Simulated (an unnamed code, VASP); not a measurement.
Two plane-wave programs on Ni

```
Ni
1.0
     0.00000    2.04095    1.32662
     2.04095    0.00000    1.32662
     2.04095    2.04095    0.00000
Ni
1
Direct
  0.00000 0.00000 0.00000
```

Alike in both runs: task single point; functional PBE; k mesh 26 × 26 × 26; occupations gaussian, width 0.15 eV; collinear spin.

|  | VASP | unnamed code |
| --- | --- | --- |
| version | VASP 6.6.1 | unnamed code |
| potentials or method | VASP PAW PBE potentials, release 64 (Ni) | scalar-relativistic, plane waves, PAW |
| plane-wave cutoff (eV) | 520 | 420 |
| valence electrons in the cell | 10 | 18 |

|  | VASP | unnamed code | unnamed code less VASP |
| --- | --- | --- | --- |
| gap on the k mesh at the Fermi level (eV) | none | none | - |
| pressure (GPa) | -1.2 | -1.1 | +0.11 |
| traceless stress, the component that is largest in VASP (GPa) | -2.56 | -2.82 | -0.266 |
| net moment per atom (μB) | 0.57 | 0.58 | +0.010 |
| size of the moment on the site where the two differ most (μB) | 0.58 | 0.61 | +0.033 |

Site moments also hang on the region over which each program counts them. A gap of «none» marks a metal or a gap that the smearing closes. VASP's potentials hold 10 valence electrons a cell and the unnamed code's 18, so a difference there can come from the potentials and not from the codes.

Time and hardware:

- unnamed code: 45 s of wall time on 1 thread of an Arm Neoverse V2, started by `dft run input.yaml --threads 1 --pin off --max-ram 2560MiB --backend cpu --events-out ev --progress --plain --runs-dir out`.

Each run was timed once on a host shared with other jobs, which can slow it. A time includes anything else that the run computed. The unnamed code was a development build.
